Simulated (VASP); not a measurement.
# CuSb (F-43m) in VASP: further runs

The runs below take CuSb through single point, with PBE.

Everything below comes from runs of VASP 6.6.1. Logs are shortened: lines on timing, memory, paths and dates and some standing lists are left out, and cuts for length are marked.

## 1. The cell of the first run

The structure is cubic, space group F-43m (No. 216). The conventional cell has a = 5.495 Å, b = 5.495 Å, c = 5.495 Å, α = 90.00°, β = 90.00°, γ = 90.00°. Within 3.1 Å of Cu (site symmetry -43m) lie 4 Sb at 2.38 Å. Sb (site symmetry -43m) has 4 Cu at 2.38 Å within 3.1 Å.

## 2. Single point, PBE (20.74 Å³/atom)

File INCAR:

```
SYSTEM = CuSb
PREC     = Accurate       ! precision mode
ENCUT    = 600            ! plane-wave cutoff, eV
EDIFF    = 1E-6           ! SCF threshold, eV
ISMEAR   = 0              ! smearing method
SIGMA    = 0.05           ! smearing width, eV
LREAL    = .False.        ! projectors in reciprocal space
LASPH    = .True.         ! aspherical terms in the spheres
NELM     = 120            ! most SCF steps
ALGO     = Normal         ! electronic algorithm
ISIF     = 2              ! what is computed and relaxed
LWAVE    = .False.        ! write WAVECAR
LCHARG   = .False.        ! write CHGCAR
GGA      = PE             ! functional
NBANDS   = 15             ! bands
GGA_COMPAT= .False.
```

File KPOINTS:

```
regular mesh
0
Gamma
  6 6 6
  0 0 0
```

File POSCAR:

```
CuSb
1.0
    0.0000000000      2.7476957006      2.7476957006
    2.7476957006      0.0000000000      2.7476957006
    2.7476957006      2.7476957006      0.0000000000
Cu Sb
1 1
Direct
    0.0000000000      0.0000000000      0.0000000000
    0.2500000000      0.2500000000      0.2500000000
```

Potentials or basis: VASP PAW PBE potentials, release 64 (Cu, Sb).

Started as:

```bash
$ cat potpaw_PBE.64/Cu/POTCAR potpaw_PBE.64/Sb/POTCAR > POTCAR
$ mpirun -np 1 vasp_std > vasp.out
```

OUTCAR:

```text
SYSTEM = CuSb
   PREC = Accurate
   ENCUT = 600
   EDIFF = 1E-6
   ISMEAR = 0
   LREAL = .False.
   LASPH = .True.
   NELM = 120
   ISIF = 2
   GGA = PE

 ion  position               nearest neighbor table
   1  0.000  0.000  0.000-   2 2.38   2 2.38   2 2.38   2 2.38
   2  0.250  0.250  0.250-   1 2.38   1 2.38   1 2.38   1 2.38

  LATTYP: Found a face centered cubic cell.
 ALAT       =     5.4953914012

  Lattice vectors:

 A1 = (   0.0000000000,   2.7476957006,   2.7476957006)
 A2 = (   2.7476957006,   0.0000000000,   2.7476957006)
 A3 = (   2.7476957006,   2.7476957006,   0.0000000000)

Analysis of symmetry for initial positions (statically):
=====================================================================
 Subroutine PRICEL returns:
 Original cell was already a primitive cell.

 Routine SETGRP: Setting up the symmetry group for a
 face centered cubic supercell.

 Subroutine GETGRP returns: Found 24 space group operations
 (whereof 24 operations were pure point group operations)
 out of a pool of 48 trial point group operations.

The static configuration has the point symmetry T_d .

Analysis of symmetry for dynamics (positions and initial velocities):
=====================================================================
 Subroutine PRICEL returns:
 Original cell was already a primitive cell.

 Routine SETGRP: Setting up the symmetry group for a
 face centered cubic supercell.

 Subroutine GETGRP returns: Found 24 space group operations
 (whereof 24 operations were pure point group operations)
 out of a pool of 48 trial point group operations.

The dynamic configuration has the point symmetry T_d .

 Subroutine INISYM returns: Found 24 space group operations
 (whereof 24 operations are pure point group operations),
 and found     1 'primitive' translations

----------------------------------------------------------------------------------------

                                     Primitive cell

  volume of cell :      41.4893

  direct lattice vectors                    reciprocal lattice vectors
     0.000000000  2.747695701  2.747695701    -0.181970660  0.181970660  0.181970660
     2.747695701  0.000000000  2.747695701     0.181970660 -0.181970660  0.181970660
     2.747695701  2.747695701  0.000000000     0.181970660  0.181970660 -0.181970660

  length of vectors
     3.885828525  3.885828525  3.885828525     0.315182429  0.315182429  0.315182429

  position of ions in fractional coordinates (direct lattice)
     0.000000000  0.000000000  0.000000000
     0.250000000  0.250000000  0.250000000

  ion indices of the primitive-cell ions
   primitive index   ion index
                 1           1
                 2           2

----------------------------------------------------------------------------------------

 KPOINTS: regular mesh

Automatic generation of k-mesh.
 Grid dimensions read from file:
 generate k-points for:    6    6    6

 Generating k-lattice:

  Cartesian coordinates                     Fractional coordinates (reciprocal lattice)
    -0.030328443  0.030328443  0.030328443     0.166666667  0.000000000  0.000000000
     0.030328443 -0.030328443  0.030328443     0.000000000  0.166666667  0.000000000
     0.030328443  0.030328443 -0.030328443     0.000000000  0.000000000  0.166666667

  Length of vectors
     0.052530405  0.052530405  0.052530405

  Shift w.r.t. Gamma in fractional coordinates (k-lattice)
     0.000000000  0.000000000  0.000000000

 Subroutine IBZKPT returns following result:
 ===========================================

 Found     16 irreducible k-points:

 Following reciprocal coordinates:
            Coordinates               Weight
  0.000000  0.000000  0.000000      1.000000
  0.166667  0.000000  0.000000      8.000000
  0.333333  0.000000  0.000000      8.000000
  0.500000  0.000000  0.000000      4.000000
  0.166667  0.166667  0.000000      6.000000
  0.333333  0.166667  0.000000     24.000000
[... 8 lines left out ...]
 -0.333333  0.333333  0.166667     24.000000
 -0.333333  0.500000  0.166667     12.000000
   k-points           NKPTS =     16   k-points in BZ     NKDIM =     16   number of bands    NBANDS=     15
   number of dos      NEDOS =    301   number of ions     NIONS =      2
   total plane-waves  NPLWV =  32768
   dimension x,y,z NGX =    32 NGY =   32 NGZ =   32
   dimension x,y,z NGXF=    64 NGYF=   64 NGZF=   64
   ions per type =               1   1
   NGX,Y,Z   is equivalent  to a cutoff of  13.69, 13.69, 13.69 a.u.
   NGXF,Y,Z  is equivalent  to a cutoff of  27.38, 27.38, 27.38 a.u.
 SYSTEM =  CuSb
   PREC   = accura    normal or accurate (medium, high low for compatibility)
   ISTART =      0    job   : 0-new  1-cont  2-samecut
   ICHARG =      2    charge: 1-file 2-atom 10-const
   ISPIN  =      1    spin polarized calculation?
   LNONCOLLINEAR =      F non collinear calculations
   LSORBIT =      F    spin-orbit coupling
   LASPH  =      T    aspherical Exc in radial PAW
   ENCUT  =  600.0 eV  44.10 Ry    6.64 a.u.   7.76  7.76  7.76*2*pi/ulx,y,z
   NELM   =    120;   NELMIN=  2; NELMDL= -5     # of ELM steps
   EDIFF  = 0.1E-05   stopping-criterion for ELM
   LREAL  =      F    real-space projection
   EDIFFG = 0.1E-04   stopping-criterion for IOM
   NSW    =      0    number of steps for IOM
   IBRION =     -1    ionic relax: 0-MD 1-quasi-New 2-CG
   NFREE  =      0    steps in history (QN), initial steepest desc. (CG)
   ISIF   =      2    stress and relaxation
   ISYM   =      2    0-nonsym 1-usesym 2-fastsym
   POTIM  = 0.5000    time-step for ionic-motion
   TEBEG  =    0.0;   TEEND  =   0.0 temperature during run
   PSTRESS=    0.0 pullay stress
   NELECT =      16.0000    total number of electrons
   NUPDOWN=      -1.0000    fix difference up-down
   EMIN   =  10.00;   EMAX   =-10.00  energy-range for DOS
   EFERMI =   0.00;   METHOD = LEGACY
   ISMEAR =     0;   SIGMA  =   0.05  broadening in eV -4-tet -1-fermi 0-gaus
   EFERMI_NEDOS =   21; number of points for ismear=-14 and -15
   IALGO  =     38    algorithm
   IMIX   =      4    mixing-type and parameters
     AMIX     =   0.40;   BMIX     =  1.00
     AMIX_MAG =   1.60;   BMIX_MAG =  1.00
  volume/ion in A,a.u.               =      20.74       139.99
  Fermi-wavevector in a.u.,A,eV,Ry     =   1.191616  2.251827 19.319563  1.419948
  Thomas-Fermi vector in A             =   2.327673
   LORBIT       =      0    0 simple, 1 ext, 2 COOP (PROOUT), +10 PAW based schemes
   GGA     = PE    functional components
   LHFCALC =     F    Hartree Fock is set to
   AEXX    =    0.0000 exact exchange contribution
   IVDW    =     0    specifies the selected vdW correction
   LEPSILON=     F    determine dielectric tensor
   LRPA    =     F    only Hartree local field effects (RPA)
 non-spin polarized calculation
 Gauss-broadening in eV      SIGMA  =   0.05
  energy-cutoff  :      600.00
  volume of cell :       41.49
 maximum number of plane-waves:      1411
   NGX = 15   NGY = 15   NGZ = 15

 number of electron      16.0000002 magnetization

 Free energy of the ion-electron system (eV)
  ---------------------------------------------------
  ext. energy  EPLUGINS =         0.00000000
  ---------------------------------------------------
  free energy    TOTEN  =        -6.77892623 eV

  energy without entropy =       -6.77509749  energy(sigma->0) =       -6.77701186

 E-fermi :   6.9507     XC(G=0): -10.3862

 val. band max:        6.7244475889   @ k =   0.5000   0.1667   0.0000
 cond. band min:       6.9707723872   @ k =  -0.1667   0.1667   0.0000
 fundamental gap:      0.2463247982
 Fermi energy:         6.9506505756

 k-point     1 :       0.0000    0.0000    0.0000
  band No.  band energies     occupation
      1      -4.7732      2.00000
      2       2.6095      2.00000
      3       2.6095      2.00000
      4       2.6095      2.00000
      5       3.3652      2.00000
      6       3.3652      2.00000
      7      10.2207      0.00000
      8      10.2207      0.00000
      9      10.2207      0.00000
     10      13.0047      0.00000
     11      13.0047      0.00000
     12      13.0047      0.00000
     13      13.0297      0.00000
     14      16.0853      0.00000
     15      18.7360      0.00000

 k-point     2 :       0.1667    0.0000    0.0000
  band No.  band energies     occupation
      1      -4.4268      2.00000
      2       2.4768      2.00000
      3       2.6577      2.00000
      4       2.6577      2.00000
      5       3.3514      2.00000
      6       3.3514      2.00000
      7       7.4765      0.00000
      8       9.5401      0.00000
      9       9.5401      0.00000
     10      12.5305      0.00000
     11      13.7534      0.00000
     12      13.7534      0.00000
     13      15.2497      0.00000
     14      17.0428      0.00000
     15      17.2047      0.00000

 k-point     3 :       0.3333    0.0000    0.0000
  band No.  band energies     occupation
      1      -3.5244      2.00000
      2       2.0481      2.00000
      3       2.7309      2.00000
      4       2.7309      2.00000
      5       3.3595      2.00000
      6       3.3595      2.00000
      7       4.5761      2.00000
      8       8.6687      0.00000
      9       8.6687      0.00000
     10      12.0706      0.00000
     11      13.9115      0.00000
     12      13.9115      0.00000
     13      15.7009      0.00000
     14      18.1864      0.00000
     15      18.1864      0.00000
[... 199 lines left out ...]
 k-point    15 :      -0.3333    0.3333    0.1667
  band No.  band energies     occupation
      1      -2.3024      2.00000
      2       2.1244      2.00000
      3       2.4698      2.00000
      4       3.0341      2.00000
      5       3.2614      2.00000
      6       3.4328      2.00000
      7       3.8122      2.00000
      8       5.1683      2.00000
      9       6.3119      2.00000
     10      13.1066      0.00000
     11      13.8439      0.00000
     12      16.1667      0.00000
     13      16.6644      0.00000
     14      18.5722      0.00000
     15      20.9046      0.00000

 k-point    16 :      -0.3333    0.5000    0.1667
  band No.  band energies     occupation
      1      -2.0738      2.00000
      2       1.8182      2.00000
      3       2.8277      2.00000
      4       3.0823      2.00000
      5       3.3519      2.00000
      6       3.6407      2.00000
      7       3.7787      2.00000
      8       4.9710      2.00000
      9       5.3568      2.00000
     10      12.5057      0.00000
     11      12.8644      0.00000
     12      16.9337      0.00000
     13      17.1377      0.00000
     14      21.6141      0.00000
     15      21.9985      0.00000

------------------------ aborting loop because EDIFF is reached ----------------------------------------

  FORCE on cell =-STRESS in cart. coord.  units (eV):
  Direction    XX          YY          ZZ          XY          YZ          ZX
  --------------------------------------------------------------------------------------
  -------------------------------------------------------------------------------------
  Total        4.6743873      4.6743873      4.6743873      0.0000000     -0.0000000      0.0000000
  in kB      180.5092143    180.5092143    180.5092143      0.0000000     -0.0000000      0.0000000
  external PRESSURE =     180.5092143 kB  Pullay stress =       0.0000000 kB

 VOLUME and BASIS-vectors are now :
 -----------------------------------------------------------------------------
  energy-cutoff  :      600.00
  volume of cell :       41.49
      direct lattice vectors                 reciprocal lattice vectors
     0.000000000  2.747695701  2.747695701    -0.181970660  0.181970660  0.181970660
     2.747695701  0.000000000  2.747695701     0.181970660 -0.181970660  0.181970660
     2.747695701  2.747695701  0.000000000     0.181970660  0.181970660 -0.181970660

 POSITION                                       TOTAL-FORCE (eV/Angst)
 -----------------------------------------------------------------------------------
      0.00000      0.00000      0.00000         0.000000      0.000000      0.000000
      1.37385      1.37385      1.37385        -0.000000     -0.000000     -0.000000
 -----------------------------------------------------------------------------------
    total drift:                                0.000001      0.000001      0.000001

  FREE ENERGIE OF THE ION-ELECTRON SYSTEM (eV)
  ---------------------------------------------------
  free  energy   TOTEN  =        -6.7789262292 eV

  energy  without entropy=       -6.7750974882  energy(sigma->0) =       -6.77701186
```

It took 17 s on 1 thread of Intel Xeon (Emerald Rapids), shared host; peak memory 0.18 GiB.

What came out:

```yaml
Free_energy: -6.7789 eV
Pressure: 18.1 GPa
Band_gap_on_the_k_mesh: zero (bands 8 and 9 overlap by 4.86 eV)
```

Caveat: the cell stands under pressure; spin-orbit coupling is left out, which moves the levels of the heavy elements.

## 3. Single point, PBE (23.23 Å³/atom)

This run uses another cell than the first one, of 23.23 Å³/atom.

File INCAR:

```
PREC = Accurate
ENCUT = 600
EDIFF = 1E-6
ISMEAR = 0
SIGMA = 0.05
LREAL = False
LASPH = True
NELM = 120
ALGO = Normal
ISIF = 2
LWAVE = False
LCHARG = True
GGA = PE
LELF = True
LVHAR = True
NBANDS = 15
GGA_COMPAT = False
```

File KPOINTS:

```
regular mesh
0
Gamma
  6 6 6
```

File POSCAR:

```
CuSb
1.0
    0.0000000000      2.8534787438      2.8534787438
    2.8534787438      0.0000000000      2.8534787438
    2.8534787438      2.8534787438      0.0000000000
Cu Sb
1 1
Direct
    0.0000000000      0.0000000000      0.0000000000
    0.2500000000      0.2500000000      0.2500000000
```

Potentials or basis: VASP PAW PBE potentials, release 64 (Cu, Sb).

Started as:

```bash
$ cat potpaw_PBE.64/Cu/POTCAR potpaw_PBE.64/Sb/POTCAR > POTCAR
$ mpirun -np 1 vasp_std > vasp.out
```

OUTCAR:

```text
PREC = Accurate
   ENCUT = 600
   EDIFF = 1E-6
   ISMEAR = 0
   LREAL = False
   LASPH = True
   NELM = 120
   ISIF = 2
   GGA = PE

 ion  position               nearest neighbor table
   1  0.000  0.000  0.000-   2 2.47   2 2.47   2 2.47   2 2.47
   2  0.250  0.250  0.250-   1 2.47   1 2.47   1 2.47   1 2.47

  LATTYP: Found a face centered cubic cell.
 ALAT       =     5.7069574876

  Lattice vectors:

 A1 = (   0.0000000000,   2.8534787438,   2.8534787438)
 A2 = (   2.8534787438,   0.0000000000,   2.8534787438)
 A3 = (   2.8534787438,   2.8534787438,   0.0000000000)

Analysis of symmetry for initial positions (statically):
=====================================================================
 Subroutine PRICEL returns:
 Original cell was already a primitive cell.

 Routine SETGRP: Setting up the symmetry group for a
 face centered cubic supercell.

 Subroutine GETGRP returns: Found 24 space group operations
 (whereof 24 operations were pure point group operations)
 out of a pool of 48 trial point group operations.

The static configuration has the point symmetry T_d .

Analysis of symmetry for dynamics (positions and initial velocities):
[... 164 lines left out ...]
      6       2.4779      2.00000
      7       8.4408      0.00000
      8       8.4408      0.00000
      9       8.4408      0.00000
     10      10.7369      0.00000
     11      11.5018      0.00000
     12      11.5018      0.00000
     13      11.5018      0.00000
     14      14.4113      0.00000
[... 257 lines left out ...]
      2       1.0751      2.00000
      3       1.9728      2.00000
      4       2.2131      2.00000
      5       2.4615      2.00000
      6       2.6840      2.00000
      7       2.8208      2.00000
      8       3.9812      2.00000
      9       4.2871      2.00000
     10      10.9475      0.00000
     11      11.2892      0.00000
     12      15.0328      0.00000
     13      15.1873      0.00000
     14      19.5319      0.00000
     15      19.6090      0.00000

------------------------ aborting loop because EDIFF is reached ----------------------------------------

  FORCE on cell =-STRESS in cart. coord.  units (eV):
  Direction    XX          YY          ZZ          XY          YZ          ZX
  --------------------------------------------------------------------------------------
  -------------------------------------------------------------------------------------
  Total        1.7047401      1.7047401      1.7047401     -0.0000000     -0.0000000     -0.0000000
  in kB       58.7780033     58.7780033     58.7780033     -0.0000000     -0.0000000     -0.0000000
  external PRESSURE =      58.7780033 kB  Pullay stress =       0.0000000 kB

 VOLUME and BASIS-vectors are now :
 -----------------------------------------------------------------------------
  energy-cutoff  :      600.00
  volume of cell :       46.47
      direct lattice vectors                 reciprocal lattice vectors
     0.000000000  2.853478744  2.853478744    -0.175224715  0.175224715  0.175224715
     2.853478744  0.000000000  2.853478744     0.175224715 -0.175224715  0.175224715
     2.853478744  2.853478744  0.000000000     0.175224715  0.175224715 -0.175224715

 POSITION                                       TOTAL-FORCE (eV/Angst)
 -----------------------------------------------------------------------------------
      0.00000      0.00000      0.00000         0.000000      0.000000      0.000000
      1.42674      1.42674      1.42674        -0.000000     -0.000000     -0.000000
 -----------------------------------------------------------------------------------
    total drift:                                0.000001      0.000001      0.000001

  FREE ENERGIE OF THE ION-ELECTRON SYSTEM (eV)
  ---------------------------------------------------
  free  energy   TOTEN  =        -7.1331864101 eV

  energy  without entropy=       -7.1292314411  energy(sigma->0) =       -7.13120893
```

OSZICAR:

```text
N       E                     dE             d eps       ncg     rms          rms(c)
DAV:   1     0.790463764689E+02    0.79046E+02   -0.72672E+03   480   0.131E+03
DAV:   2    -0.463495300978E+01   -0.83681E+02   -0.77640E+02   501   0.226E+02
DAV:   3    -0.837148745813E+01   -0.37365E+01   -0.36100E+01   621   0.541E+01
DAV:   4    -0.844904248084E+01   -0.77555E-01   -0.77528E-01   550   0.695E+00
DAV:   5    -0.845264469801E+01   -0.36022E-02   -0.36022E-02   736   0.176E+00    0.111E+01
DAV:   6    -0.950584114815E+01   -0.10532E+01   -0.28561E+01   578   0.155E+02    0.910E+00
DAV:   7    -0.718623884508E+01    0.23196E+01   -0.65087E+00   592   0.697E+01    0.231E+00
DAV:   8    -0.713693672351E+01    0.49302E-01   -0.43130E-01   715   0.138E+01    0.115E+00
DAV:   9    -0.713454822305E+01    0.23885E-02   -0.33469E-02   635   0.135E+00    0.435E-01
DAV:  10    -0.713335266477E+01    0.11956E-02   -0.24419E-03   687   0.122E+00    0.234E-01
DAV:  11    -0.713353938388E+01   -0.18672E-03   -0.38715E-03   659   0.168E+00    0.195E-01
DAV:  12    -0.713318294492E+01    0.35644E-03   -0.12655E-03   677   0.948E-01    0.948E-03
DAV:  13    -0.713318764063E+01   -0.46957E-05   -0.63945E-05   641   0.504E-02    0.149E-02
DAV:  14    -0.713318623285E+01    0.14078E-05   -0.13690E-06   475   0.902E-03    0.717E-03
DAV:  15    -0.713318641011E+01   -0.17726E-06   -0.16099E-07   387   0.497E-03
   1 F= -.71331864E+01 E0= -.71312089E+01  d E =-.395497E-02
```

stdout:

```text
POSCAR found type information on POSCAR CuSb
 POSCAR found :  2 types and       2 ions
 scaLAPACK will be used
 LDA part: xc-table for (Slater+PW92), standard interpolation
 POSCAR, INCAR and KPOINTS ok, starting setup
 FFT: planning ... GRIDC
 FFT: planning ... GRID_SOFT
 FFT: planning ... GRID
 WAVECAR not read
 entering main loop
```

Wall time 20 s (1 thread of Intel Xeon (Emerald Rapids), shared host); peak memory 0.18 GiB.

What came out:

```
Free energy            : -7.1332 eV
Pressure               : 5.9 GPa
Band gap on the k mesh : zero (bands 8 and 9 overlap by 4.15 eV)
```

Caveat: the cell stands under pressure; spin-orbit coupling is left out, which moves the levels of the heavy elements.

The gap in the log of VASP goes by the Fermi energy; the results here count the filled bands.